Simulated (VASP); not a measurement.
Set up this calculation in VASP 6.6.1, as the native input.

```yaml
Task: single point
Functional: PBEsol
Potentials_or_basis: VASP PAW PBE potentials, release 64 (Hf_pv, N)
Cutoff: 600 eV
k_mesh: 11 × 11 × 11
Occupations: fermi-dirac, width 0.1 eV
Spin: no spin polarisation
Dipole_correction: no
Further_INCAR_settings: ALGO = Normal; EDIFF = 1e-06; NBANDS = 14
```

The structure of HfN lies in POSCAR:

```
HfN
1.0
    3.1487174405      0.0000000000      0.0000000000
    1.5743587202      2.7268692928      0.0000000000
    1.5743587202      0.9089564309      2.5709170245
Hf N
1 1
Direct
    0.0000000000      0.0000000000      0.0000000000
    0.5000000000      0.5000000000      0.5000000000
```

The input as run:

INCAR

```
SYSTEM = HfN
PREC = Accurate
ENCUT = 600
EDIFF = 1E-6
ISMEAR = -1
SIGMA = 0.1
LREAL = .FALSE.
LASPH = .TRUE.
NELM = 120
ALGO = Normal
ISIF = 2
LWAVE = .FALSE.
LCHARG = .FALSE.
GGA = PS
NBANDS = 14
GGA_COMPAT = .FALSE.
```

KPOINTS

```
Automatic mesh
0
G
  11 11 11
  0 0 0
```

Potentials or basis: VASP PAW PBE potentials, release 64 (Hf_pv, N).

Run with:

```sh
$ cat potpaw_PBE.64/Hf_pv/POTCAR potpaw_PBE.64/N/POTCAR > POTCAR
$ mpirun -np 1 vasp_std > vasp.out
```

Results of the run:

| Quantity | Value |
| --- | --- |
| Pressure | 7.7 GPa |
| Band gap on the k mesh | zero (an odd number of electrons rules out a gap without spin polarisation) |

Caveat: the cell stands under pressure; the PAW data sets were made with another functional, which shifts forces and pressure a little; spin-orbit coupling is left out, which moves the levels of the heavy elements; an odd number of electrons without spin polarisation forces a metal; a magnetic or distorted state may lie lower.

Wall time 22 s on 1 thread of Intel Xeon 8481C, on a shared host, peak memory 0.17 GiB.
